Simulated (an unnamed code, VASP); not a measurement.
## Two plane-wave programs on Cd

INCAR

```
PREC = Accurate ; ENCUT = 520
EDIFF = 1E-6 ; ISMEAR = -1
SIGMA = 0.1 ; LREAL = False
LASPH = True ; NELM = 80
ALGO = Normal ; ISIF = 2
LWAVE = False ; LCHARG = False
GGA = PS ; NBANDS = 32
```

Contents of KPOINTS:

```
regular mesh
0
Gamma
  13 13 4
```

POSCAR

```
Cd
1.0
    3.2365331643      0.0000000000      0.0000000000
   -1.6182665821      2.8029199405      0.0000000000
    0.0000000000      0.0000000000     10.3052279331
Cd
4
Direct
    1.0000000000      0.0000000000      0.0000000000
    1.0000000000      0.0000000000      0.5000000000
    0.3333333333      0.6666666667      0.2500000000
    0.6666666667      0.3333333333      0.7500000000
```

Input for the unnamed code:

```yaml
crystal:
  lattice:
    - [3.2365331643, 0.0, 0.0]
    - [-1.6182665821, 2.8029199405, 0.0]
    - [0.0, 0.0, 10.3052279331]
  atoms:
    - { symbol: Cd, position: [1.0, 0.0, 0.0] }
    - { symbol: Cd, position: [1.0, 0.0, 0.5] }
    - { symbol: Cd, position: [0.3333333333, 0.6666666667, 0.25] }
    - { symbol: Cd, position: [0.6666666667, 0.3333333333, 0.75] }
hamiltonian:
  xc: pbesol
  pseudopotentials:
    kind: paw
    paw:
      Cd: "pseudopotentials/Cd.paw"
basis:
  ecutwfc: 420
  fft_grid_basis: typed
kpoints:
  mp_grid: { grid: [13, 13, 4], shift: [0, 0, 0] }
magnetization:
  spin_polarized: false
scf:
  occupations: { method: fermi_dirac, width: 0.1 }
  lower_state_search: "off"
output:
  stress: true
```

Alike in both runs: task single point; functional PBEsol; k mesh 13 × 13 × 4; occupations fermi-dirac, width 0.1 eV; no spin polarisation.

|  | VASP | unnamed code |
| --- | --- | --- |
| version | VASP 6.6.1 | unnamed code |
| potentials or method | VASP PAW PBE potentials, release 64 (Cd) | plane waves (420 eV) with PAW, scalar-relativistic |
| plane-wave cutoff (eV) | 520 | 420 |
| valence electrons in the cell | 48 | 80 |

```tsv
	VASP	unnamed code	unnamed code less VASP
pressure (GPa)	-4.4	-4.6	-0.21
```

VASP's potentials were made for PBE, not for PBEsol, and the unnamed code warns of the same on its side. VASP's potentials hold 48 valence electrons a cell and the unnamed code's 80, so a difference there can come from the potentials and not from the codes.

Run times:

|  | unnamed code | VASP |
| --- | --- | --- |
| wall time | 4.1 s | not given |
| run on | 2 threads | 1 core |
| processor | Arm Neoverse V2 | AMD EPYC 9R45 (Zen 5) |
| launch command | not recorded | `mpirun -np 1 vasp_std > vasp.out` |

Each run was timed once on a shared host, so it is rough. A run may also have computed things that aren't shown. The unnamed code was a development build. These times show the scale of the cost.
